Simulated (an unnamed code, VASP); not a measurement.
# One calculation of CdS, two programs

```
CELL_PARAMETERS angstrom
0.00000 2.99800 2.84774
2.99800 0.00000 2.84774
2.99800 2.99800 0.00000
ATOMIC_POSITIONS crystal
Cd 0.00000 0.00000 0.00000
S 0.25000 0.25000 0.25000
```

Change from the starting cell: epitaxial_xy strain +2.0%.

Alike in both runs: task single point; functional HSE06; k mesh 6 × 6 × 6; no spin polarisation.

```csv
,VASP,unnamed code
version,VASP 6.6.1,unnamed code
potentials or method,"VASP PAW PBE potentials, release 64 (Cd, S)","plane waves, PAW"
plane-wave cutoff (eV),520,420
occupations,"gaussian, width 0.01 eV",fixed
valence electrons in the cell,18,26
```

The unnamed code gave:

* gap on the k mesh at the Fermi level (eV): 1.99
* pressure (GPa): -0.3
* traceless stress, the component that is largest in VASP (GPa): 0.66

Task: What did VASP give for the same quantities?

Result: gap on the k mesh at the Fermi level (eV): 1.99; pressure (GPa): -0.1; traceless stress, the component that is largest in VASP (GPa): 0.64.

VASP's potentials hold 18 valence electrons a cell and the unnamed code's 26, so a difference there can come from the potentials and not from the codes. The unnamed code's warnings: stress exchange threshold loose, stress scf threshold loose.

Run times:

|  | VASP | unnamed code |
| --- | --- | --- |
| wall time | not given | 39 s |
| run on | 4 cores (one MPI rank each) | 2 threads |
| processor | virtual AMD Turin | AMD EPYC 7R13 (Zen 3) |
| GPUs | none | 1 NVIDIA H100 GPU |
| launch command | `mpirun -np 4 vasp_std > vasp.out` | not recorded |

Each time is that of a single run on a shared host, so it is rough. A time includes anything else that the run computed. The unnamed code was a development build. These times show the scale of the cost.
